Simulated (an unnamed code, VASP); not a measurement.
One calculation of TaN, two programs

```xyz
6
Lattice="5.1850 0.0000 0.0000 -2.5925 4.4903 0.0000 0.0000 0.0000 2.9080" Properties=species:S:1:pos:R:3 pbc="T T T"
Ta    0.0000    0.0000    0.0000
Ta    0.0000    2.9936    1.4540
Ta    2.5925    1.4968    1.4540
N     2.5925    0.0000    0.0000
N     1.2963    2.2452    0.0000
N    -1.2963    2.2452    0.0000
```

Alike in both runs: task single point; functional LDA; k mesh 4 × 4 × 7; occupations gaussian, width 0.05 eV; collinear spin; Hubbard terms Ta d U = 4.0 eV.

|  | VASP | unnamed code |
| --- | --- | --- |
| version | VASP 6.6.1 | unnamed code |
| potentials or method | VASP PAW LDA potentials, release 64 (Ta_sv_GW, N) | scalar-relativistic, plane waves, PAW |
| plane-wave cutoff (eV) | 700 | 420 |
| valence electrons in the cell | 54 | 54 |

|  | VASP | unnamed code | unnamed code less VASP |
| --- | --- | --- | --- |
| gap on the k mesh at the Fermi level (eV) | none | none | - |
| pressure (GPa) | 8.6 | -1.2 | -9.82 |
| traceless stress, the component that is largest in VASP (GPa) | 1.17 | -3.45 | -4.618 |
| net moment per atom (μB) | 0.00 | 0.00 | 0.000 |

LDA's correlation is that of Perdew and Zunger in VASP and of Perdew and Wang (1992) in the unnamed code. The programs project onto different local orbitals, so the same U acts differently, and such runs can settle in different states. A gap of «none» marks a metal or a gap that the smearing closes. The unnamed code's warnings: filled band counts differ across k points, seeded moment not kept.

Spin-orbit coupling is off throughout.

Time and hardware:

|  | VASP | unnamed code |
| --- | --- | --- |
| wall time | not given | 1.9 s |
| run on | 1 core | 4 threads |
| processor | Intel Xeon 6975P-C (Granite Rapids) | Intel Xeon 6975P-C (Granite Rapids) |
| launch command | `mpirun -np 1 vasp_std > vasp.out` | `dft run input.yaml --threads 4 --pin off --max-ram 6144MiB --backend cpu --events-out ev --progress --plain --runs-dir out` |

Each time is that of a single run on a host shared with other jobs, which can slow it. A time includes anything else that the run computed. The unnamed code was a development build. These times show the scale of the cost.
